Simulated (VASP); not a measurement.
Wanted: the native input for a VASP 6.6.1 run.

```yaml
Task: single point
Functional: PBE
Dispersion: D3(BJ)
Potentials_or_basis: VASP PAW PBE potentials, release 64 (F)
Cutoff: 600 eV
k_mesh: 18 × 18 × 10
Occupations: tetrahedron
Spin: no spin polarisation
Dipole_correction: no
Further_INCAR_settings: ALGO = Normal; EDIFF = 1e-06; NBANDS = 14
```

The structure of F lies in POSCAR:

```
F
1.0
    1.9989023011      0.0000000000      0.0000000000
   -0.9994511506      1.7311001724      0.0000000000
    0.0000000000      0.0000000000      2.7597171071
F
2
Direct
    0.3333333333      0.6666666667      0.2500000000
    0.6666666667      0.3333333333      0.7500000000
```

These files were run (other wordings do the same):

INCAR

```
SYSTEM = F
PREC     = Accurate       ! precision mode
ENCUT    = 600            ! plane-wave cutoff, eV
EDIFF    = 1E-6           ! SCF threshold, eV
ISMEAR   = -5             ! smearing method
SIGMA    = 0.1            ! smearing width, eV
LREAL    = .FALSE.        ! projectors in reciprocal space
LASPH    = .TRUE.         ! aspherical terms in the spheres
NELM     = 120            ! most SCF steps
ALGO     = Normal         ! electronic algorithm
ISIF     = 2              ! what is computed and relaxed
LWAVE    = .FALSE.        ! write WAVECAR
LCHARG   = .FALSE.        ! write CHGCAR
GGA      = PE             ! functional
IVDW     = 12             ! dispersion correction
NBANDS   = 14             ! bands
GGA_COMPAT= .FALSE.
```

KPOINTS

```
Automatic mesh
0
G
  18 18 10
  0 0 0
```

Potentials or basis: VASP PAW PBE potentials, release 64 (F).

Command:

```bash
$ cat potpaw_PBE.64/F/POTCAR > POTCAR
$ mpirun -np 1 vasp_std > vasp.out
```

It gave:

The pressure is 275.6 GPa. The band gap on the k mesh is zero (bands 7 and 8 overlap by 3.59 eV) and the dispersion energy per atom is -0.103 eV.

Caveat: three body term missing; the cell stands under pressure; tetrahedron occupations give inexact forces and stress in metals.

It took 16 s on 1 thread of Intel Xeon 8259CL, with other jobs on the host, peak memory 0.16 GiB.
